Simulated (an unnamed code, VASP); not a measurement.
# Two plane-wave programs on BaTiO3

The input INCAR:

```
ALGO = Normal
EDIFF = 1E-6
ENCUT = 1340
GGA = PE
GGA_COMPAT = False
ISIF = 2
ISMEAR = 0
LASPH = True
LCHARG = True
LELF = True
LREAL = False
LVHAR = True
LWAVE = False
NBANDS = 28
NELM = 120
PREC = Accurate
SIGMA = 0.01
```

The input KPOINTS:

```
k-points
0
Gamma
  6 6 6
```

The input POSCAR:

```
BaTiO3
1.0
    2.8631887869      1.6530628169      2.3565004758
   -2.8631887869      1.6530628169      2.3565004758
    0.0000000000     -3.3061256338      2.3565004757
Ba Ti O
1 1 3
Direct
   -0.0054008912     -0.0054008912     -0.0054008912
    0.4803547845      0.4803547845      0.4803547845
    0.5112004268      0.5112004268      0.0218452530
    0.0218452530      0.5112004268      0.5112004268
    0.5112004268      0.0218452530      0.5112004268
```

Input for the unnamed code:

```yaml
crystal:
  lattice:
    - [2.8631887869, 1.6530628169, 2.3565004758]
    - [-2.8631887869, 1.6530628169, 2.3565004758]
    - [0.0, -3.3061256338, 2.3565004757]
  atoms:
    - { symbol: Ba, position: [-0.0054008912, -0.0054008912, -0.0054008912] }
    - { symbol: Ti, position: [0.4803547845, 0.4803547845, 0.4803547845] }
    - { symbol: O, position: [0.5112004268, 0.5112004268, 0.021845253] }
    - { symbol: O, position: [0.021845253, 0.5112004268, 0.5112004268] }
    - { symbol: O, position: [0.5112004268, 0.021845253, 0.5112004268] }
kpoints:
  mp_grid: { grid: [6, 6, 6] }
hamiltonian:
  xc: pbe
scf:
  occupations: { method: fixed }
  n_extra_bands: 5
output:
  forces: true
  stress: true
  eigenvalues: true
```

Alike in both runs: task single point; functional PBE; k mesh 6 × 6 × 6; no spin polarisation.

```csv
,VASP,unnamed code
version,VASP 6.6.1,unnamed code
potentials or method,"VASP PAW PBE potentials, release 64 (Ba_sv, Ti_sv, O_h)","plane waves, PAW"
plane-wave cutoff (eV),1340,420
occupations,"gaussian, width 0.01 eV",fixed
valence electrons in the cell,40,40
```

The unnamed code gave:

- gap on the k mesh at the Fermi level (eV): 2.63
- pressure (GPa): 0.0
- rms of the force components (eV/Å): 0.000

Question: Which values does VASP return?

Answer: gap on the k mesh at the Fermi level (eV): 2.59; pressure (GPa): 1.3; rms of the force components (eV/Å): 0.024.

Atom by atom the forces differ by 0.024 eV/Å (rms over components).

Neither program's run includes spin-orbit coupling.

Cost of the runs:

|  | unnamed code | VASP |
| --- | --- | --- |
| wall time | 1.5 s | not given |
| run on | 2 threads | 1 core |
| processor | Intel Xeon 6975P-C (Granite Rapids) | Intel Xeon Platinum 8259CL (Skylake/Cascade Lake) |
| launch command | `dft run input.yaml --threads 2 --pin off --max-ram 3686MiB --backend cpu --events-out ev --progress --plain --runs-dir out` | `mpirun -np 1 vasp_std > vasp.out` |

Each run was timed once on a host shared with other jobs, which can slow it. A run may also have computed things that aren't shown. The unnamed code was a development build.
